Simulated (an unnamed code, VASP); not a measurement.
## InSb: VASP beside the unnamed code

```xyz
12
Lattice="3.0510 -3.1269 0.0000 3.0510 3.1269 0.0000 0.0000 0.0000 18.4449" Properties=species:S:1:pos:R:3 pbc="T T T"
In    3.0510    2.6919    4.6112
In    3.0510   -2.6919   13.8337
In    3.0510    0.4328    7.5438
In    3.0510   -0.4328   16.7663
In    3.0510   -0.4328   10.9011
In    3.0510    0.4328    1.6786
Sb    3.0510   -0.4145    4.6112
Sb    3.0510    0.4145   13.8337
Sb    3.0510   -2.7008    7.8333
Sb    3.0510    2.7008   17.0558
Sb    3.0510    2.7008   10.6116
Sb    3.0510   -2.7008    1.3892
```

Alike in both runs: functional PBE; k mesh 8 × 8 × 2; occupations gaussian, width 0.1 eV; no spin polarisation.

The unnamed code relaxed the structure, and its values are those at the end. VASP's run is a single point on that final structure, the one shown.

|  | VASP | unnamed code |
| --- | --- | --- |
| version | VASP 6.6.1 | unnamed code |
| potentials or method | VASP PAW PBE potentials, release 64 (In_d, Sb) | scalar-relativistic, plane waves, PAW |
| plane-wave cutoff (eV) | 520 | 420 |
| valence electrons in the cell | 108 | 168 |

|  | VASP | unnamed code | unnamed code less VASP |
| --- | --- | --- | --- |
| gap on the k mesh at the Fermi level (eV) | none | none | - |
| pressure (GPa) | 0.0 | 0.0 | +0.02 |
| rms of the force components (eV/Å) | 0.006 | 0.003 | -0.0029 |

A gap of «none» marks a metal or a gap that the smearing closes. VASP's potentials hold 108 valence electrons a cell and the unnamed code's 168, so a difference there can come from the potentials and not from the codes.

Neither program's run includes spin-orbit coupling.

Cost of the runs:

- unnamed code: 5.7 min of wall time on 1 thread of an Intel Xeon 6975P-C (Granite Rapids), started by `dft run input.yaml --threads 1 --pin off --max-ram 2560MiB --backend cpu --events-out ev --progress --plain --runs-dir out`.

Each time is that of a single run on a shared host, so it is rough. The unnamed code's time covers its whole relaxation, of 7 steps. The unnamed code was a development build. These times show the scale of the cost.
